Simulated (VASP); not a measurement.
# Ti2O (P-3m1) in VASP: relaxation of shape and atoms at fixed volume with r2SCAN

Aim: the relaxation of shape and atoms at fixed volume of Ti2O with r2SCAN.

Program: VASP 6.6.1. These are calculated values, not measurements. Logs are shortened: lines on timing, memory, paths and dates and some standing lists are left out, and cuts for length are marked.

## Step 1: The cell of the first run

The structure is trigonal, space group P-3m1 (No. 164). The conventional cell has a = 2.857 Å, b = 2.857 Å, c = 4.675 Å, α = 90.00°, β = 90.00°, γ = 120.00°. Ti (site symmetry 3m) has 3 O at 2.08 Å and 9 Ti at 2.71 to 2.86 Å within 2.9 Å. Within 2.9 Å of O (site symmetry -3m) lie 6 Ti at 2.08 Å and 6 O at 2.86 Å.

## Step 2: Relaxation of shape and atoms at fixed volume, r2SCAN (11.02 Å³/atom)

File POSCAR:

```
Ti2O
1.0
    2.8571828769      0.0000000000      0.0000000000
   -1.4285914384      2.4743929547      0.0000000000
    0.0000000000      0.0000000000      4.6745325031
Ti O
2 1
Direct
    0.6666666667      0.3333333333      0.2704313578
    0.3333333333      0.6666666667      0.7295686422
    0.0000000000      0.0000000000      0.0000000000
```

File INCAR.step1:

```
  PREC = Accurate
  ENCUT = 600
  ISMEAR = 0
  SIGMA = 0.1
  LREAL = F
  LASPH = T
  NELM = 100
  GGA = PE
  ALGO = Normal
  EDIFF = 1E-4
  LWAVE = T
  LCHARG = F
  KPAR = 4
```

File INCAR.step2:

```
  PREC = Accurate
  ENCUT = 600
  EDIFF = 1E-6
  ISMEAR = 0
  SIGMA = 0.1
  LREAL = F
  LASPH = T
  NELM = 100
  ALGO = Normal
  ISIF = 4
  LWAVE = F
  LCHARG = F
  METAGGA = R2SCAN
  LMIXTAU = T
  IBRION = 2
  NSW = 50
  EDIFFG = -0.01
  ISTART = 1
  KPAR = 4
```

File KPOINTS:

```
regular mesh
0
Gamma
  18 18 10
```

Potentials or basis: VASP PAW PBE potentials, release 64 (Ti_sv, O).

Command:

```bash
$ cat potpaw_PBE.64/Ti_sv/POTCAR potpaw_PBE.64/O/POTCAR > POTCAR
$ cp INCAR.step1 INCAR
$ mpirun -np 4 vasp_std > vasp.out
$ cp INCAR.step2 INCAR
$ mpirun -np 4 vasp_std > vasp.out
```

OUTCAR:

```text
PREC = Accurate
   ENCUT = 600
   EDIFF = 1E-6
   ISMEAR = 0
   LREAL = F
   LASPH = T
   NELM = 100
   ISIF = 4
   METAGGA = R2SCAN
   IBRION = 2
   NSW = 50
   EDIFFG = -0.01
   ISTART = 1

 ion  position               nearest neighbor table
   1  0.667  0.333  0.270-   3 2.08   3 2.08   3 2.08   2 2.71   2 2.71   2 2.71
   2  0.333  0.667  0.730-   3 2.08   3 2.08   3 2.08   1 2.71   1 2.71   1 2.71
   3  0.000  0.000  0.000-   1 2.08   2 2.08   1 2.08   2 2.08   1 2.08   2 2.08

  LATTYP: Found a hexagonal cell.
 ALAT       =     2.8571828769
 C/A-ratio  =     1.6360634599

  Lattice vectors:

 A1 = (   2.8571828769,   0.0000000000,   0.0000000000)
 A2 = (  -1.4285914384,   2.4743929547,   0.0000000000)
 A3 = (   0.0000000000,   0.0000000000,   4.6745325031)

Analysis of symmetry for initial positions (statically):
=====================================================================
 Subroutine PRICEL returns:
 Original cell was already a primitive cell.

 Routine SETGRP: Setting up the symmetry group for a
 hexagonal supercell.

 Subroutine GETGRP returns: Found 12 space group operations
 (whereof 12 operations were pure point group operations)
 out of a pool of 24 trial point group operations.

The static configuration has the point symmetry D_3d.

Analysis of symmetry for dynamics (positions and initial velocities):
=====================================================================
 Subroutine PRICEL returns:
 Original cell was already a primitive cell.

 Routine SETGRP: Setting up the symmetry group for a
 hexagonal supercell.

 Subroutine GETGRP returns: Found 12 space group operations
 (whereof 12 operations were pure point group operations)
 out of a pool of 24 trial point group operations.

The dynamic configuration has the point symmetry D_3d.

 Subroutine INISYM returns: Found 12 space group operations
 (whereof 12 operations are pure point group operations),
 and found     1 'primitive' translations

----------------------------------------------------------------------------------------

                                     Primitive cell

  volume of cell :      33.0480

  direct lattice vectors                    reciprocal lattice vectors
     2.857182877  0.000000000  0.000000000     0.349995098  0.202069764  0.000000000
    -1.428591438  2.474392955  0.000000000     0.000000000  0.404139528  0.000000000
     0.000000000  0.000000000  4.674532503     0.000000000  0.000000000  0.213925136

  length of vectors
     2.857182877  2.857182877  4.674532503     0.404139528  0.404139528  0.213925136

  position of ions in fractional coordinates (direct lattice)
     0.666666667  0.333333333  0.270431358
     0.333333333  0.666666667  0.729568642
     0.000000000  0.000000000  0.000000000

  ion indices of the primitive-cell ions
   primitive index   ion index
                 1           1
                 2           2
                 3           3

----------------------------------------------------------------------------------------

 KPOINTS: regular mesh

Automatic generation of k-mesh.
 Grid dimensions read from file:
 generate k-points for:   18   18   10

 Generating k-lattice:

  Cartesian coordinates                     Fractional coordinates (reciprocal lattice)
     0.019444172  0.011226098  0.000000000     0.055555556  0.000000000  0.000000000
     0.000000000  0.022452196  0.000000000     0.000000000  0.055555556  0.000000000
     0.000000000  0.000000000  0.021392514     0.000000000  0.000000000  0.100000000

  Length of vectors
     0.022452196  0.022452196  0.021392514

  Shift w.r.t. Gamma in fractional coordinates (k-lattice)
     0.000000000  0.000000000  0.000000000

 Subroutine IBZKPT returns following result:
 ===========================================

 Found    330 irreducible k-points:

 Following reciprocal coordinates:
            Coordinates               Weight
  0.000000  0.000000  0.000000      1.000000
  0.055556 -0.000000  0.000000      6.000000
  0.111111 -0.000000  0.000000      6.000000
  0.166667 -0.000000  0.000000      6.000000
  0.222222 -0.000000  0.000000      6.000000
  0.277778  0.000000  0.000000      6.000000
[... 16 lines left out ...]
  0.333333  0.111111  0.000000     12.000000
  0.388889  0.111111  0.000000     12.000000
 [... further k-points ...]
   k-points           NKPTS =    330   k-points in BZ     NKDIM =    330   number of bands    NBANDS=     19
   number of dos      NEDOS =    301   number of ions     NIONS =      3
   total plane-waves  NPLWV =  23040
   dimension x,y,z NGX =    24 NGY =   24 NGZ =   40
   dimension x,y,z NGXF=    48 NGYF=   48 NGZF=   80
   ions per type =               2   1
   NGX,Y,Z   is equivalent  to a cutoff of  13.96, 13.96, 14.23 a.u.
   NGXF,Y,Z  is equivalent  to a cutoff of  27.93, 27.93, 28.45 a.u.
 SYSTEM =  unknown system
   PREC   = accura    normal or accurate (medium, high low for compatibility)
   ISTART =      1    job   : 0-new  1-cont  2-samecut
   ICHARG =      0    charge: 1-file 2-atom 10-const
   ISPIN  =      1    spin polarized calculation?
   LNONCOLLINEAR =      F non collinear calculations
   LSORBIT =      F    spin-orbit coupling
   LASPH  =      T    aspherical Exc in radial PAW
   ENCUT  =  600.0 eV  44.10 Ry    6.64 a.u.   5.71  5.71  9.34*2*pi/ulx,y,z
   NELM   =    100;   NELMIN=  2; NELMDL=  0     # of ELM steps
   EDIFF  = 0.1E-05   stopping-criterion for ELM
   LREAL  =      F    real-space projection
   EDIFFG = -.1E-01   stopping-criterion for IOM
   NSW    =     50    number of steps for IOM
   IBRION =      2    ionic relax: 0-MD 1-quasi-New 2-CG
   NFREE  =      1    steps in history (QN), initial steepest desc. (CG)
   ISIF   =      4    stress and relaxation
   ISYM   =      2    0-nonsym 1-usesym 2-fastsym
   POTIM  = 0.5000    time-step for ionic-motion
   TEBEG  =    0.0;   TEEND  =   0.0 temperature during run
   PSTRESS=    0.0 pullay stress
   NELECT =      30.0000    total number of electrons
   NUPDOWN=      -1.0000    fix difference up-down
   EMIN   =  10.00;   EMAX   =-10.00  energy-range for DOS
   EFERMI =   0.00;   METHOD = LEGACY
   ISMEAR =     0;   SIGMA  =   0.10  broadening in eV -4-tet -1-fermi 0-gaus
   EFERMI_NEDOS =   21; number of points for ismear=-14 and -15
   IALGO  =     38    algorithm
   IMIX   =      4    mixing-type and parameters
     AMIX     =   0.40;   BMIX     =  1.00
     AMIX_MAG =   1.60;   BMIX_MAG =  1.00
  volume/ion in A,a.u.               =      11.02        74.34
  Fermi-wavevector in a.u.,A,eV,Ry     =   1.585138  2.995476 34.186829  2.512661
  Thomas-Fermi vector in A             =   2.684648
   LORBIT       =      0    0 simple, 1 ext, 2 COOP (PROOUT), +10 PAW based schemes
   METAGGA = R2SCAN    functional components
   LHFCALC =     F    Hartree Fock is set to
   AEXX    =    0.0000 exact exchange contribution
   IVDW    =     0    specifies the selected vdW correction
   LEPSILON=     F    determine dielectric tensor
   LRPA    =     F    only Hartree local field effects (RPA)
 conjugate gradient relaxation of ions
 non-spin polarized calculation
 Gauss-broadening in eV      SIGMA  =   0.10
  energy-cutoff  :      600.00
  volume of cell :       33.05
 maximum number of plane-waves:      1116
 NGX is ok and might be reduce to    24

--------------------------------------- Ionic step        1  -------------------------------------------

 number of electron      30.0000009 magnetization

 Free energy of the ion-electron system (eV)
  ---------------------------------------------------
  ext. energy  EPLUGINS =         0.00000000
  ---------------------------------------------------
  free energy    TOTEN  =       -37.62540226 eV

  energy without entropy =      -37.62142149  energy(sigma->0) =      -37.62341188

------------------------ aborting loop because EDIFF is reached ----------------------------------------

  FORCE on cell =-STRESS in cart. coord.  units (eV):
  Direction    XX          YY          ZZ          XY          YZ          ZX
  --------------------------------------------------------------------------------------
  -------------------------------------------------------------------------------------
  Total        4.9566471      4.9566471      4.9907108      0.0000000      0.0000000      0.0000000
  in kB      240.2999549    240.2999549    241.9513755      0.0000000      0.0000000      0.0000000
  external PRESSURE =     240.8504285 kB  Pullay stress =       0.0000000 kB
[... 96 lines left out ...]
  energy  without entropy=      -37.6225885076  energy(sigma->0) =      -37.62450297

--------------------------------------- Ionic step        4  -------------------------------------------

 number of electron      30.0000007 magnetization

 Free energy of the ion-electron system (eV)
  ---------------------------------------------------
  ext. energy  EPLUGINS =         0.00000000
  ---------------------------------------------------
  free energy    TOTEN  =       -37.62654375 eV

  energy without entropy =      -37.62272934  energy(sigma->0) =      -37.62463654

 E-fermi :  11.2560     XC(G=0): -13.7073

 val. band max:       11.2399430386   @ k =   0.0000   0.1667   0.1000
 cond. band min:      11.2584367220   @ k =   0.0000   0.4444   0.4000
 fundamental gap:      0.0184936834
 Fermi energy:        11.2560200229

 k-point     1 :       0.0000    0.0000    0.0000
  band No.  band energies     occupation
      1     -48.2602      2.00000
      2     -48.0648      2.00000
      3     -24.0734      2.00000
      4     -23.1044      2.00000
      5     -23.1044      2.00000
      6     -23.0277      2.00000
[... 11 lines left out ...]
     18      12.4578      0.00000
     19      12.4578      0.00000
[... 489 lines left out ...]
      3     -23.8603      2.00000
      4     -23.6784      2.00000
      5     -23.4808      2.00000
      6     -23.3621      2.00000
[... 11 lines left out ...]
     18      14.0659      0.00000
     19      14.4864      0.00000

 [... further k-points ...]

------------------------ aborting loop because EDIFF is reached ----------------------------------------

  FORCE on cell =-STRESS in cart. coord.  units (eV):
  Direction    XX          YY          ZZ          XY          YZ          ZX
  --------------------------------------------------------------------------------------
  -------------------------------------------------------------------------------------
  Total        4.9297035      4.9297035      4.9291963      0.0000000      0.0000000      0.0000000
  in kB      238.9937218    238.9937218    238.9691322      0.0000000      0.0000000      0.0000000
  external PRESSURE =     238.9855253 kB  Pullay stress =       0.0000000 kB
[... 18 lines left out ...]
  FREE ENERGIE OF THE ION-ELECTRON SYSTEM (eV)
  ---------------------------------------------------
  free  energy   TOTEN  =       -37.6265437467 eV

  energy  without entropy=      -37.6227293418  energy(sigma->0) =      -37.62463654

 reached required accuracy - stopping structural energy minimisation
```

Run time: 18 min. Hardware: 4 MPI ranks of Oxide Virtual Turin-like, shared host; peak memory 0.32 GiB.

What came out:

- Free energy: -37.6265 eV
- Energy gained by relaxing: 0.4 meV/atom
- Ionic steps: 4
- Pressure after relaxing: 23.9 GPa
- Band gap on the k mesh: zero (bands 15 and 16 overlap by 1.06 eV)

The path:
| step | energy change (eV) | largest force (eV/Å) | pressure (GPa) | volume (Å³) |
| --- | --- | --- | --- | --- |
| 1 | 0.0000 | 0.1563 | 24.09 | 33.05 |
| 2 | -0.0010 | 0.0333 | 23.89 | 33.05 |
| 3 | -0.0010 | 0.0039 | 23.93 | 33.05 |
| 4 | -0.0011 | 0.0011 | 23.90 | 33.05 |

Final structure:
```
Ti O
1.0
     2.85437    0.00000    0.00000
    -1.42718    2.47195    0.00000
     0.00000    0.00000    4.68376
Ti O
2 1
Direct
  0.66667 0.33333 0.27194
  0.33333 0.66667 0.72806
  0.00000 0.00000 0.00000
```

Levels at points of the mesh, in eV from the Fermi level:
```tsv
k point	band 13	band 14	band 15	band 16	band 17	band 18
(0.00, 0.00, 0.00)	-4.05	-0.46	0.22	0.60	0.60	1.20
(0.50, 0.00, 0.00)	-3.11	-1.63	-0.63	1.25	2.08	3.36
(0.00, 0.00, 0.50)	-2.18	-2.07	0.20	0.20	1.36	2.21
(0.50, 0.00, 0.50)	-1.88	-1.61	-0.67	-0.58	1.11	3.31
```

Caveat: the PAW data sets were made with another functional, which shifts forces and pressure a little.
